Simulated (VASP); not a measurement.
# Bi (P6_3/mmc) in VASP: further runs

Bi is run at these levels: PBEsol; tasks: relaxation of cell and atoms, single point.

All numbers are computed with VASP 6.6.1; they aren't measurements. Logs are shortened: lines on timing, memory, paths and dates and some standing lists are left out, and cuts for length are marked.

### Step 1. The cell of the first run

The structure is hexagonal, space group P6_3/mmc (No. 194). The conventional cell has a = 3.477 Å, b = 3.477 Å, c = 5.752 Å, α = 90.00°, β = 90.00°, γ = 120.00°. Bi (site symmetry -6m2) has 12 Bi at 3.48 to 3.51 Å within 4.6 Å.

This isn't the form of Bi at room conditions, which is rhombohedral.

### Step 2. Relaxation of cell and atoms, PBEsol

INCAR reads:

```
SYSTEM = Bi
PREC     = Accurate       ! precision mode
ENCUT    = 500            ! plane-wave cutoff, eV
EDIFF    = 1E-7           ! SCF threshold, eV
ISMEAR   = -1             ! smearing method
SIGMA    = 0.05           ! smearing width, eV
LREAL    = .False.        ! projectors in reciprocal space
LASPH    = .True.         ! aspherical terms in the spheres
NELM     = 120            ! most SCF steps
ALGO     = Normal         ! electronic algorithm
ISIF     = 3              ! what is computed and relaxed
LWAVE    = .False.        ! write WAVECAR
LCHARG   = .False.        ! write CHGCAR
GGA      = PS             ! functional
IBRION   = 2              ! ionic algorithm
NSW      = 50             ! ionic steps
EDIFFG   = -0.03          ! ionic threshold
GGA_COMPAT= .False.      
NELMIN   = 4
```

KPOINTS reads:

```
Automatic mesh
0
Gamma
  8 8 5
  0 0 0
```

POSCAR reads:

```
Bi
1.0
    3.4765703078      0.0000000000      0.0000000000
   -1.7382851539      3.0107982046      0.0000000000
    0.0000000000      0.0000000000      5.7523423698
Bi
2
Direct
    0.3333333333      0.6666666667      0.2500000000
    0.6666666667      0.3333333333      0.7500000000
```

Potentials or basis: VASP PAW PBE potentials, release 64 (Bi_d).

Command:

```console
> cat potpaw_PBE.64/Bi_d/POTCAR > POTCAR
> mpirun -np 1 vasp_std > vasp.out
```

OUTCAR:

```text
SYSTEM = Bi
   PREC = Accurate
   ENCUT = 500
   EDIFF = 1E-7
   ISMEAR = -1
   LREAL = .False.
   LASPH = .True.
   NELM = 120
   ISIF = 3
   GGA = PS
   IBRION = 2
   NSW = 50
   EDIFFG = -0.03
   NELMIN = 4

 ion  position               nearest neighbor table
   1  0.333  0.667  0.250-   2 3.51   2 3.51   2 3.51   2 3.51   2 3.51   2 3.51
   2  0.667  0.333  0.750-   1 3.51   1 3.51   1 3.51   1 3.51   1 3.51   1 3.51

  LATTYP: Found a hexagonal cell.
 ALAT       =     3.4765703078
 C/A-ratio  =     1.6546026286

  Lattice vectors:

 A1 = (   3.4765703078,   0.0000000000,   0.0000000000)
 A2 = (  -1.7382851539,   3.0107982046,   0.0000000000)
 A3 = (   0.0000000000,   0.0000000000,   5.7523423698)

Analysis of symmetry for initial positions (statically):
=====================================================================
 Subroutine PRICEL returns:
 Original cell was already a primitive cell.

 Routine SETGRP: Setting up the symmetry group for a
 hexagonal supercell.

 Subroutine GETGRP returns: Found 24 space group operations
 (whereof 12 operations were pure point group operations)
 out of a pool of 24 trial point group operations.

The static configuration has the point symmetry D_3d.
 The point group associated with its full space group is D_6h.

Analysis of symmetry for dynamics (positions and initial velocities):
=====================================================================
 Subroutine PRICEL returns:
 Original cell was already a primitive cell.

 Routine SETGRP: Setting up the symmetry group for a
 hexagonal supercell.

 Subroutine GETGRP returns: Found 24 space group operations
 (whereof 12 operations were pure point group operations)
 out of a pool of 24 trial point group operations.

The dynamic configuration has the point symmetry D_3d.
 The point group associated with its full space group is D_6h.

 Subroutine INISYM returns: Found 24 space group operations
 (whereof 12 operations are pure point group operations),
 and found     1 'primitive' translations

----------------------------------------------------------------------------------------

                                     Primitive cell

  volume of cell :      60.2112

  direct lattice vectors                    reciprocal lattice vectors
     3.476570308  0.000000000  0.000000000     0.287639803  0.166068918  0.000000000
    -1.738285154  3.010798205  0.000000000     0.000000000  0.332137836  0.000000000
     0.000000000  0.000000000  5.752342370     0.000000000  0.000000000  0.173842226

  length of vectors
     3.476570308  3.476570308  5.752342370     0.332137836  0.332137836  0.173842226

  position of ions in fractional coordinates (direct lattice)
     0.333333333  0.666666667  0.250000000
     0.666666667  0.333333333  0.750000000

  ion indices of the primitive-cell ions
   primitive index   ion index
                 1           1
                 2           2

----------------------------------------------------------------------------------------

 KPOINTS: Automatic mesh

Automatic generation of k-mesh.
 Grid dimensions read from file:
 generate k-points for:    8    8    5

 Generating k-lattice:

  Cartesian coordinates                     Fractional coordinates (reciprocal lattice)
     0.035954975  0.020758615  0.000000000     0.125000000  0.000000000  0.000000000
     0.000000000  0.041517229  0.000000000     0.000000000  0.125000000  0.000000000
     0.000000000  0.000000000  0.034768445     0.000000000  0.000000000  0.200000000

  Length of vectors
     0.041517229  0.041517229  0.034768445

  Shift w.r.t. Gamma in fractional coordinates (k-lattice)
     0.000000000  0.000000000  0.000000000

 Subroutine IBZKPT returns following result:
 ===========================================

 Found     30 irreducible k-points:

 Following reciprocal coordinates:
            Coordinates               Weight
  0.000000  0.000000  0.000000      1.000000
  0.125000  0.000000  0.000000      6.000000
  0.250000  0.000000  0.000000      6.000000
  0.375000 -0.000000  0.000000      6.000000
  0.500000  0.000000  0.000000      3.000000
  0.125000  0.125000  0.000000      6.000000
[... 16 lines left out ...]
  0.250000  0.000000  0.400000     12.000000
  0.375000 -0.000000  0.400000     12.000000
 [... further k-points ...]
   k-points           NKPTS =     30   k-points in BZ     NKDIM =     30   number of bands    NBANDS=     19
   number of dos      NEDOS =    301   number of ions     NIONS =      2
   total plane-waves  NPLWV =  32928
   dimension x,y,z NGX =    28 NGY =   28 NGZ =   42
   dimension x,y,z NGXF=    56 NGYF=   56 NGZF=   84
   ions per type =               2
   NGX,Y,Z   is equivalent  to a cutoff of  13.39, 13.39, 12.14 a.u.
   NGXF,Y,Z  is equivalent  to a cutoff of  26.78, 26.78, 24.28 a.u.
 SYSTEM =  Bi
   PREC   = accura    normal or accurate (medium, high low for compatibility)
   ISTART =      0    job   : 0-new  1-cont  2-samecut
   ICHARG =      2    charge: 1-file 2-atom 10-const
   ISPIN  =      1    spin polarized calculation?
   LNONCOLLINEAR =      F non collinear calculations
   LSORBIT =      F    spin-orbit coupling
   LASPH  =      T    aspherical Exc in radial PAW
   ENCUT  =  500.0 eV  36.75 Ry    6.06 a.u.   6.34  6.34 10.49*2*pi/ulx,y,z
   NELM   =    120;   NELMIN=  4; NELMDL= -5     # of ELM steps
   EDIFF  = 0.1E-06   stopping-criterion for ELM
   LREAL  =      F    real-space projection
   EDIFFG = -.3E-01   stopping-criterion for IOM
   NSW    =     50    number of steps for IOM
   IBRION =      2    ionic relax: 0-MD 1-quasi-New 2-CG
   NFREE  =      1    steps in history (QN), initial steepest desc. (CG)
   ISIF   =      3    stress and relaxation
   ISYM   =      2    0-nonsym 1-usesym 2-fastsym
   POTIM  = 0.5000    time-step for ionic-motion
   TEBEG  =    0.0;   TEEND  =   0.0 temperature during run
   PSTRESS=    0.0 pullay stress
   NELECT =      30.0000    total number of electrons
   NUPDOWN=      -1.0000    fix difference up-down
   EMIN   =  10.00;   EMAX   =-10.00  energy-range for DOS
   EFERMI =   0.00;   METHOD = LEGACY
   ISMEAR =    -1;   SIGMA  =   0.05  broadening in eV -4-tet -1-fermi 0-gaus
   EFERMI_NEDOS =   21; number of points for ismear=-14 and -15
   IALGO  =     38    algorithm
   IMIX   =      4    mixing-type and parameters
     AMIX     =   0.40;   BMIX     =  1.00
     AMIX_MAG =   1.60;   BMIX_MAG =  1.00
  volume/ion in A,a.u.               =      30.11       203.16
  Fermi-wavevector in a.u.,A,eV,Ry     =   1.297845  2.452571 22.917671  1.684401
  Thomas-Fermi vector in A             =   2.429211
   LORBIT       =      0    0 simple, 1 ext, 2 COOP (PROOUT), +10 PAW based schemes
   GGA     = PS    functional components
   LHFCALC =     F    Hartree Fock is set to
   AEXX    =    0.0000 exact exchange contribution
   IVDW    =     0    specifies the selected vdW correction
   LEPSILON=     F    determine dielectric tensor
   LRPA    =     F    only Hartree local field effects (RPA)
 conjugate gradient relaxation of ions
 non-spin polarized calculation
  energy-cutoff  :      500.00
  volume of cell :       60.21
 maximum number of plane-waves:      1548
 NGX is ok and might be reduce to    28

--------------------------------------- Ionic step        1  -------------------------------------------

 number of electron      29.9999992 magnetization

 Free energy of the ion-electron system (eV)
  ---------------------------------------------------
  ext. energy  EPLUGINS =         0.00000000
  ---------------------------------------------------
  free energy    TOTEN  =        -8.37440053 eV

  energy without entropy =       -8.36077312  energy(sigma->0) =       -8.36758682

------------------------ aborting loop because EDIFF is reached ----------------------------------------

  FORCE on cell =-STRESS in cart. coord.  units (eV):
  Direction    XX          YY          ZZ          XY          YZ          ZX
  --------------------------------------------------------------------------------------
  -------------------------------------------------------------------------------------
  Total       -0.1286896     -0.1286896      0.0820085     -0.0000000     -0.0000000      0.0000000
  in kB       -3.4243373     -3.4243373      2.1821880     -0.0000000     -0.0000000      0.0000000
  external PRESSURE =      -1.5554955 kB  Pullay stress =       0.0000000 kB
[... 89 lines left out ...]
  FREE ENERGIE OF THE ION-ELECTRON SYSTEM (eV)
  ---------------------------------------------------
  free  energy   TOTEN  =        -8.3753089469 eV

  energy  without entropy=       -8.3614035974  energy(sigma->0) =       -8.36835627

[... ionic steps 4 to 10 ...]

--------------------------------------- Ionic step       11  -------------------------------------------

 number of electron      30.0000014 magnetization

------------------------ aborting loop because EDIFF is reached ----------------------------------------

  FORCE on cell =-STRESS in cart. coord.  units (eV):
  Direction    XX          YY          ZZ          XY          YZ          ZX
  --------------------------------------------------------------------------------------
  -------------------------------------------------------------------------------------
  Total        0.0426224      0.0426224     -0.0706158     -0.0000000      0.0000000      0.0000000
  in kB        1.1321351      1.1321351     -1.8756952     -0.0000000      0.0000000      0.0000000
  external PRESSURE =       0.1295250 kB  Pullay stress =       0.0000000 kB
[... 57 lines left out ...]
  energy  without entropy=       -8.3732693376  energy(sigma->0) =       -8.37825425

--------------------------------------- Ionic step       13  -------------------------------------------

 number of electron      30.0000014 magnetization

 Free energy of the ion-electron system (eV)
  ---------------------------------------------------
  ext. energy  EPLUGINS =         0.00000000
  ---------------------------------------------------
  free energy    TOTEN  =        -8.38334684 eV

  energy without entropy =       -8.37325091  energy(sigma->0) =       -8.37829888

 E-fermi :   8.2014     XC(G=0): -10.5907

 val. band max:        8.1087452319   @ k =   0.2500   0.2500   0.2000
 cond. band min:       8.2209001464   @ k =   0.3750   0.2500   0.2000
 fundamental gap:      0.1121549145
 Fermi energy:         8.2014455637

 k-point     1 :       0.0000    0.0000    0.0000
  band No.  band energies     occupation
      1     -14.8249      2.00000
      2     -14.8030      2.00000
      3     -14.8030      2.00000
      4     -14.8026      2.00000
      5     -14.7955      2.00000
      6     -14.7955      2.00000
[... 11 lines left out ...]
     18      13.8683      0.00000
     19      16.2497      0.00000
[... 489 lines left out ...]
      3     -14.7966      2.00000
      4     -14.7760      2.00000
      5     -14.7216      2.00000
      6     -14.6901      2.00000
[... 11 lines left out ...]
     18      10.8829      0.00000
     19      13.7115      0.00000

 [... further k-points ...]
[... 5 lines left out ...]
  --------------------------------------------------------------------------------------
  -------------------------------------------------------------------------------------
  Total        0.0344607      0.0344607     -0.0180111     -0.0000000     -0.0000000     -0.0000000
  in kB        0.9160581      0.9160581     -0.4787850     -0.0000000     -0.0000000     -0.0000000
  external PRESSURE =       0.4511104 kB  Pullay stress =       0.0000000 kB
[... 17 lines left out ...]
  FREE ENERGIE OF THE ION-ELECTRON SYSTEM (eV)
  ---------------------------------------------------
  free  energy   TOTEN  =        -8.3833468388 eV

  energy  without entropy=       -8.3732509146  energy(sigma->0) =       -8.37829888

 reached required accuracy - stopping structural energy minimisation
```

Run time: 3.7 min. Hardware: 1 thread of Intel Xeon (Emerald Rapids), shared host; peak memory 0.19 GiB.

Results:

- Free energy: -8.3833 eV
- Relaxed volume: 30.14 Å³/atom
- Relaxed cell: a = 3.409 Å, b = 3.409 Å, c = 5.988 Å, α = 90.00°, β = 90.00°, γ = 120.00°
- Space group after relaxing (to 0.1 Å): P6_3/mmc (No. 194)
- Energy gained by relaxing: 4.5 meV/atom
- Ionic steps: 13
- Pressure after relaxing: 0.0 GPa
- Band gap on the k mesh: zero (bands 15 and 16 overlap by 6.58 eV)

Step by step:
```
step  energy change (eV)  largest force (eV/Å)  pressure (GPa)  volume (Å³)
   1              0.0000                0.0000           -0.16        60.21
   2             -0.0008                0.0000            0.11        59.96
   3             -0.0009                0.0000            0.22        59.85
   4             -0.0010                0.0000            0.45        59.64
   5             -0.0012                0.0000            0.46        59.65
   6             -0.0023                0.0000            0.50        59.66
   7             -0.0049                0.0000            0.58        59.67
   8             -0.0074                0.0000            0.65        59.68
   9             -0.0077                0.0000            0.63        59.68
  10             -0.0077                0.0000            0.64        59.68
  11             -0.0088                0.0000            0.01        60.32
  12             -0.0088                0.0000            0.09        60.24
  13             -0.0089                0.0000            0.05        60.27
```

Final structure:
```cif
data_structure
_symmetry_space_group_name_H-M 'P 1'
_symmetry_Int_Tables_number 1
_cell_length_a 3.4091
_cell_length_b 3.4091
_cell_length_c 5.9883
_cell_angle_alpha 90.000
_cell_angle_beta 90.000
_cell_angle_gamma 120.000
_cell_volume 60.27
loop_
_atom_site_label
_atom_site_type_symbol
_atom_site_fract_x
_atom_site_fract_y
_atom_site_fract_z
_atom_site_occupancy
Bi1 Bi 0.33333 0.66667 0.25000 1
Bi2 Bi 0.66667 0.33333 0.75000 1
```

Caveat: the PAW data sets were made with another functional, which shifts forces and pressure a little; spin-orbit coupling is left out, which moves the levels of the heavy elements.

(Continued in part 2 of 2.)

The gap in the log of VASP goes by the Fermi energy; the results here count the filled bands.